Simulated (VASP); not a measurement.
# CdGa (Fm-3m) in VASP: further runs, part 2 of 2

VASP 6.6.1. The steps go on from the part before.

## (4) Relaxation of cell and atoms, PBE

Contents of INCAR:

```
SYSTEM = CdGa
  ALGO = Normal
  EDIFF = 1E-7
  EDIFFG = -0.04
  ENCUT = 600
  GGA = PE
  IBRION = 2
  ISIF = 3
  ISMEAR = 0
  LASPH = .TRUE.
  LCHARG = .FALSE.
  LREAL = .FALSE.
  LWAVE = .FALSE.
  NELM = 60
  NSW = 90
  PREC = Accurate
  SIGMA = 0.1
```

Contents of KPOINTS:

```
k-points
0
G
  6 6 6
  0 0 0
```

Contents of POSCAR:

```
CdGa
1.0
    0.0000000000      2.7606033588      2.7606033588
    2.7606033588      0.0000000000      2.7606033588
    2.7606033588      2.7606033588      0.0000000000
Cd Ga
1 1
Direct
    0.0000000000      0.0000000000      0.0000000000
    0.5000000000      0.5000000000      0.5000000000
```

Potentials or basis: VASP PAW PBE potentials, release 64 (Cd, Ga_d).

The run is started by

```sh
$ cat potpaw_PBE.64/Cd/POTCAR potpaw_PBE.64/Ga_d/POTCAR > POTCAR
$ mpirun -np 1 vasp_std > vasp.out
```

OUTCAR:

```text
SYSTEM = CdGa
   EDIFF = 1E-7
   EDIFFG = -0.04
   ENCUT = 600
   GGA = PE
   IBRION = 2
   ISIF = 3
   ISMEAR = 0
   LASPH = .TRUE.
   LREAL = .FALSE.
   NELM = 60
   NSW = 90
   PREC = Accurate

 ion  position               nearest neighbor table
   1  0.000  0.000  0.000-   2 2.76   2 2.76   2 2.76   2 2.76   2 2.76   2 2.76
   2  0.500  0.500  0.500-   1 2.76   1 2.76   1 2.76   1 2.76   1 2.76   1 2.76

  LATTYP: Found a face centered cubic cell.
 ALAT       =     5.5212067176

  Lattice vectors:

 A1 = (   0.0000000000,   2.7606033588,   2.7606033588)
 A2 = (   2.7606033588,   0.0000000000,   2.7606033588)
 A3 = (   2.7606033588,   2.7606033588,   0.0000000000)

Analysis of symmetry for initial positions (statically):
=====================================================================
 Subroutine PRICEL returns:
 Original cell was already a primitive cell.

 Routine SETGRP: Setting up the symmetry group for a
 face centered cubic supercell.

 Subroutine GETGRP returns: Found 48 space group operations
 (whereof 48 operations were pure point group operations)
 out of a pool of 48 trial point group operations.

The static configuration has the point symmetry O_h .

Analysis of symmetry for dynamics (positions and initial velocities):
=====================================================================
 Subroutine PRICEL returns:
 Original cell was already a primitive cell.

 Routine SETGRP: Setting up the symmetry group for a
 face centered cubic supercell.

 Subroutine GETGRP returns: Found 48 space group operations
 (whereof 48 operations were pure point group operations)
 out of a pool of 48 trial point group operations.

The dynamic configuration has the point symmetry O_h .

 Subroutine INISYM returns: Found 48 space group operations
 (whereof 48 operations are pure point group operations),
 and found     1 'primitive' translations

----------------------------------------------------------------------------------------

                                     Primitive cell

  volume of cell :      42.0767

  direct lattice vectors                    reciprocal lattice vectors
     0.000000000  2.760603359  2.760603359    -0.181119826  0.181119826  0.181119826
     2.760603359  0.000000000  2.760603359     0.181119826 -0.181119826  0.181119826
     2.760603359  2.760603359  0.000000000     0.181119826  0.181119826 -0.181119826

  length of vectors
     3.904082710  3.904082710  3.904082710     0.313708741  0.313708741  0.313708741

  position of ions in fractional coordinates (direct lattice)
     0.000000000  0.000000000  0.000000000
     0.500000000  0.500000000  0.500000000

  ion indices of the primitive-cell ions
   primitive index   ion index
[... 90 lines left out ...]
   GGA     = PE    functional components
   LHFCALC =     F    Hartree Fock is set to
   AEXX    =    0.0000 exact exchange contribution
   IVDW    =     0    specifies the selected vdW correction
   LEPSILON=     F    determine dielectric tensor
   LRPA    =     F    only Hartree local field effects (RPA)
 conjugate gradient relaxation of ions
 non-spin polarized calculation
 Gauss-broadening in eV      SIGMA  =   0.10
  energy-cutoff  :      600.00
  volume of cell :       42.08
 maximum number of plane-waves:      1420
   NGX = 15   NGY = 15   NGZ = 15

--------------------------------------- Ionic step        1  -------------------------------------------

 number of electron      24.9999991 magnetization

 Free energy of the ion-electron system (eV)
  ---------------------------------------------------
  ext. energy  EPLUGINS =         0.00000000
  ---------------------------------------------------
  free energy    TOTEN  =        -3.26957439 eV

  energy without entropy =       -3.26329626  energy(sigma->0) =       -3.26643533

------------------------ aborting loop because EDIFF is reached ----------------------------------------

  FORCE on cell =-STRESS in cart. coord.  units (eV):
  Direction    XX          YY          ZZ          XY          YZ          ZX
  --------------------------------------------------------------------------------------
  -------------------------------------------------------------------------------------
  Total        1.6046647      1.6046647      1.6046647      0.0000000      0.0000000     -0.0000000
  in kB       61.1016361     61.1016361     61.1016361      0.0000000      0.0000000     -0.0000000
  external PRESSURE =      61.1016361 kB  Pullay stress =       0.0000000 kB

 VOLUME and BASIS-vectors are now :
 -----------------------------------------------------------------------------
  energy-cutoff  :      600.00
  volume of cell :       42.08
      direct lattice vectors                 reciprocal lattice vectors
     0.000000000  2.760603359  2.760603359    -0.181119826  0.181119826  0.181119826
     2.760603359  0.000000000  2.760603359     0.181119826 -0.181119826  0.181119826
     2.760603359  2.760603359  0.000000000     0.181119826  0.181119826 -0.181119826

 POSITION                                       TOTAL-FORCE (eV/Angst)
 -----------------------------------------------------------------------------------
      0.00000      0.00000      0.00000         0.000000      0.000000      0.000000
      2.76060      2.76060      2.76060        -0.000000      0.000000      0.000000
 -----------------------------------------------------------------------------------
    total drift:                                0.000000     -0.000000      0.000000

  FREE ENERGIE OF THE ION-ELECTRON SYSTEM (eV)
  ---------------------------------------------------
  free  energy   TOTEN  =        -3.2695743932 eV

  energy  without entropy=       -3.2632962583  energy(sigma->0) =       -3.26643533

--------------------------------------- Ionic step        2  -------------------------------------------

 number of electron      24.9999992 magnetization

 Free energy of the ion-electron system (eV)
  ---------------------------------------------------
  ext. energy  EPLUGINS =         0.00000000
  ---------------------------------------------------
  free energy    TOTEN  =        -3.36099205 eV

  energy without entropy =       -3.35497862  energy(sigma->0) =       -3.35798534

 E-fermi :   2.7010     XC(G=0): -10.1841

 val. band max:        2.6782646192   @ k =  -0.3333   0.3333   0.1667
 cond. band min:       3.0461148088   @ k =   0.5000   0.5000   0.0000
 fundamental gap:      0.3678501896
 Fermi energy:         2.7010100706

 k-point     1 :       0.0000    0.0000    0.0000
  band No.  band energies     occupation
      1     -12.0593      2.00000
      2     -12.0593      2.00000
      3     -12.0222      2.00000
      4     -12.0222      2.00000
      5     -12.0222      2.00000
      6      -6.1591      2.00000
[... 281 lines left out ...]
      3     -12.0238      2.00000
      4     -12.0018      2.00000
      5     -11.9918      2.00000
      6      -6.3186      2.00000
[... 8 lines left out ...]
     15       6.8810      0.00000
     16       9.8396      0.00000

------------------------ aborting loop because EDIFF is reached ----------------------------------------

  FORCE on cell =-STRESS in cart. coord.  units (eV):
  Direction    XX          YY          ZZ          XY          YZ          ZX
  --------------------------------------------------------------------------------------
  -------------------------------------------------------------------------------------
  Total        0.0521403      0.0521403      0.0521403      0.0000000      0.0000000      0.0000000
  in kB        1.7715903      1.7715903      1.7715903      0.0000000      0.0000000      0.0000000
  external PRESSURE =       1.7715903 kB  Pullay stress =       0.0000000 kB

 VOLUME and BASIS-vectors are now :
 -----------------------------------------------------------------------------
  energy-cutoff  :      600.00
  volume of cell :       47.15
      direct lattice vectors                 reciprocal lattice vectors
     0.000000000  2.867457042  2.867457042    -0.174370529  0.174370529  0.174370529
     2.867457042  0.000000000  2.867457042     0.174370529 -0.174370529  0.174370529
     2.867457042  2.867457042 -0.000000000     0.174370529  0.174370529 -0.174370529

 POSITION                                       TOTAL-FORCE (eV/Angst)
 -----------------------------------------------------------------------------------
      0.00000      2.86746      2.86746         0.000000      0.000000     -0.000000
      2.86746      2.86746      2.86746        -0.000000     -0.000000      0.000000
 -----------------------------------------------------------------------------------
    total drift:                               -0.000000     -0.000000      0.000000

  FREE ENERGIE OF THE ION-ELECTRON SYSTEM (eV)
  ---------------------------------------------------
  free  energy   TOTEN  =        -3.3609920537 eV

  energy  without entropy=       -3.3549786225  energy(sigma->0) =       -3.35798534

 reached required accuracy - stopping structural energy minimisation
```

OSZICAR:

```text
N       E                     dE             d eps       ncg     rms          rms(c)
DAV:   1     0.174482556574E+03    0.17448E+03   -0.14726E+04   520   0.259E+03
DAV:   2     0.599622737613E+01   -0.16849E+03   -0.16531E+03   528   0.484E+02
DAV:   3    -0.330482023229E+01   -0.93010E+01   -0.92903E+01   560   0.106E+02
[... 16 lines left out ...]
DAV:   4    -0.336707927192E+01    0.12214E+00   -0.52452E-02   680   0.230E+00    0.818E-01
DAV:   5    -0.336091101865E+01    0.61683E-02   -0.35306E-03   688   0.608E-01    0.800E-02
DAV:   6    -0.336099519674E+01   -0.84178E-04   -0.26902E-04   696   0.201E-01    0.739E-02
DAV:   7    -0.336099207692E+01    0.31198E-05   -0.79668E-06   600   0.422E-02    0.316E-03
DAV:   8    -0.336099205372E+01    0.23203E-07   -0.64191E-07   584   0.103E-02
   2 F= -.33609921E+01 E0= -.33579853E+01  d E =-.914177E-01
```

It took 18 s on 1 thread of Intel Xeon Platinum 8488C (Sapphire Rapids), shared host; peak memory 0.18 GiB.

What came out:

```
Free energy                           : -3.3610 eV
Relaxed volume                        : 23.58 Å³/atom
Relaxed cell                          : a = 4.055 Å, b = 4.055 Å, c = 4.055 Å, α = 60.00°, β = 60.00°, γ = 60.00°
Space group after relaxing (to 0.1 Å) : Fm-3m (No. 225)
Energy gained by relaxing             : 45.7 meV/atom
Ionic steps                           : 2
Pressure after relaxing               : 0.2 GPa
Band gap on the k mesh                : zero (an odd number of electrons rules out a gap without spin polarisation)
```

Step by step:
```
step  energy change (eV)  largest force (eV/Å)  pressure (GPa)  volume (Å³)
   1              0.0000                0.0000            6.11        42.08
   2             -0.0914                0.0000            0.18        47.15
```

Final structure:
```cif
data_structure
_symmetry_space_group_name_H-M 'P 1'
_symmetry_Int_Tables_number 1
_cell_length_a 4.0552
_cell_length_b 4.0552
_cell_length_c 4.0552
_cell_angle_alpha 60.000
_cell_angle_beta 60.000
_cell_angle_gamma 60.000
_cell_volume 47.15
loop_
_atom_site_label
_atom_site_type_symbol
_atom_site_fract_x
_atom_site_fract_y
_atom_site_fract_z
_atom_site_occupancy
Cd1 Cd 0.00000 0.00000 0.00000 1
Ga1 Ga 0.50000 0.50000 0.50000 1
```

## (5) Overview

```tsv
task	cell	cutoff (eV)	gap on the mesh (eV)	pressure (GPa)
single point	a = 3.904 Å, angles 60.0°, 2 atoms	520	none	6.2
single point	a = 4.060 Å, angles 60.0°, 2 atoms	520	none	0.1
relaxation of cell and atoms	relaxed from a = 3.904 Å, angles 60.0°, 2 atoms	600	none	0.2
```

Alike in all rows: level PBE; potentials or basis VASP PAW PBE potentials, release 64 (Cd, Ga_d); no spin polarisation; k mesh 6 × 6 × 6; smearing gaussian 0.1 eV.

Caveats: the cell stands under pressure (at least some runs).

Absolute energies hang on the potentials; compare differences alone.

The gap in the log of VASP goes by the Fermi energy; the results here count the filled bands.